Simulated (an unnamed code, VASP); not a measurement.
# MoS2 in VASP and in the unnamed code

```
Mo S
1.0
     1.56314    0.90248    5.96064
    -1.56314    0.90248    5.96064
     0.00000   -1.80496    5.96064
Mo S
1 2
Cartesian
  0.0000 0.0000 0.0015
  0.0000 0.0000 4.4187
  0.0000 0.0000 7.5071
```

Change from the starting cell: z stretched by -0.5 %, x and y held.

Alike in both runs: task relaxation of the atoms; functional LDA; k mesh 8 × 8 × 8; no spin polarisation.

```csv
,VASP,unnamed code
version,VASP 6.6.1,unnamed code
potentials or method,"VASP PAW LDA potentials, release 64 (Mo_sv, S), cutoff 520 eV","all-electron LAPW, scalar-relativistic"
occupations,"gaussian, width 0.01 eV",fixed
```

VASP gave:

```
gap on the k mesh at the Fermi level, each at its own relaxed structure (eV) : 0.81
```

Problem. Estimate the unnamed code's values.

Solution. gap on the k mesh at the Fermi level, each at its own relaxed structure (eV): 0.80.

LDA's correlation is that of Perdew and Zunger in VASP and of Perdew and Wang (1992) in the unnamed code. The unnamed code ran all-electron here, and VASP with PAW potentials.

Time and hardware:

- unnamed code: 98 s of wall time on 2 threads of an Arm Neoverse V1, started by `dft run input.yaml --threads 2 --pin off --max-ram 6144MiB --backend cpu --events-out ev --progress --plain --runs-dir out`.

Each time is that of a single run on a shared host, so it is rough. The unnamed code's time covers its whole relaxation, of 3 steps. The unnamed code was a development build. These times show the scale of the cost.
